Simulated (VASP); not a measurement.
A run of VASP 6.6.1 is set up as follows.

File INCAR:

```
PREC = Accurate
ENCUT = 500
EDIFF = 1E-6
ISMEAR = 0
SIGMA = 0.2
LREAL = F
LASPH = T
NELM = 120
ALGO = Normal
ISIF = 2
LWAVE = F
LCHARG = F
GGA = PE
NBANDS = 32
GGA_COMPAT = F
```

The input KPOINTS:

```
regular mesh
0
Gamma
  4 4 3
```

File POSCAR:

```
W2Cl3
1.0
    3.7597365381      0.0000000000      0.0000000000
    0.0000000000      3.7597365381      0.0000000000
    0.0000000000      0.0000000000      7.5194129825
W Cl
2 3
Direct
    0.0000000000      0.0000000000      0.6594700561
    0.5000000000      0.5000000000      0.5160407633
    0.5000000000      0.0000000000      0.8812920557
    0.0000000000      0.5000000000      0.8812920557
    0.0000000000      0.0000000000      0.3319049891
```

Potentials or basis: VASP PAW PBE potentials, release 64 (W_sv, Cl).

Run with:

```bash
$ cat potpaw_PBE.64/W_sv/POTCAR potpaw_PBE.64/Cl/POTCAR > POTCAR
$ mpirun -np 1 vasp_std > vasp.out
```

(1) Predict the largest force.

(2) Predict the band gap on the k mesh.

(3) Predict the pressure.

## Answers

(1) 0.018 eV/Å.

(2) zero (an odd number of electrons rules out a gap without spin polarisation).

(3) 0.2 GPa.

Caveat: the k points lie up to 0.42 Å⁻¹ apart, too coarse for converged energies and pressures of a metal; spin-orbit coupling is left out, which moves the levels of the heavy elements; this functional lacks dispersion, which binds layers or chains, so the pressure and a relaxed spacing across them are unreliable; an odd number of electrons without spin polarisation forces a metal; a magnetic or distorted state may lie lower.

Timing: the PBE single point behind this (5 atoms in its input) took 58 s (wall time) on one MPI rank of Intel Xeon 8481C. The host was shared, so the time is rough.
